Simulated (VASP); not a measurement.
## C: single point with PBE+D3(BJ)

C:

```xyz
2
Lattice="0.0000 2.1198 3.3751 1.2245 0.0000 3.3751 1.2245 2.1198 0.0000" Properties=species:S:1:pos:R:3 pbc="T T T"
C     1.2245    0.5950    3.3751
C     1.2245    3.6446    3.3751
```

This cell differs from its parent crystal: atoms shifted along a free coordinate.

```
Program                : VASP 6.6.1
Task                   : single point
Functional             : PBE
Dispersion             : D3(BJ)
Potentials or basis    : VASP PAW PBE potentials, release 64 (C)
Cutoff                 : 520 eV
k mesh                 : 16 × 16 × 16
Occupations            : gaussian, width 0.03 eV
Spin                   : no spin polarisation
Dipole correction      : no
Further INCAR settings : ALGO = Normal; EDIFF = 1e-06; NBANDS = 11
```

```json
{"Pressure": "36.1 GPa", "Largest force": "16.559 eV/Å", "Band gap on the k mesh": "zero (bands 4 and 5 overlap by 1.93 eV)", "Dispersion energy per atom": "-0.156 eV"}
```

Forces on the atoms (eV/Å):
```
C     0.000  16.559   0.000
C     0.000 -16.559   0.000
```

Stress tensor (GPa, compression positive):
```
  7.54   0.00   0.00
  0.00 101.52   0.00
  0.00   0.00  -0.81
```

Levels at points of the mesh, in eV from the Fermi level:
```
           k point  band 1  band 2  band 3  band 4  band 5  band 6  band 7  band 8
(0.00, 0.00, 0.00)  -19.84   -6.88   -5.87    0.62    4.27    4.27   10.92   12.23
(0.50, 0.00, 0.00)  -15.16  -12.44   -6.53   -3.37    3.15    5.71   12.54   13.81
(0.50, 0.50, 0.00)  -19.57   -8.71   -5.82    0.58    4.20   10.09   10.73   12.28
(0.50, 0.00, 0.50)  -15.31  -13.41   -5.35   -0.28    0.35    8.51   10.44   11.72
(0.00, 0.50, 0.50)  -15.18  -13.19   -5.41   -1.41   -1.31    8.14   14.20   16.73
```

It took 61 s on 1 thread of Intel(R) Xeon(R) 6975P-C (Granite Rapids), on a shared host, peak memory 0.22 GiB.

Caveat: the cell differs from its parent crystal (atoms shifted along a free coordinate); the stress differs along the axes, from -1 to 102 GPa; forces of over 1 eV/Å act on the atoms, so gaps and moduli don't describe the material at rest.
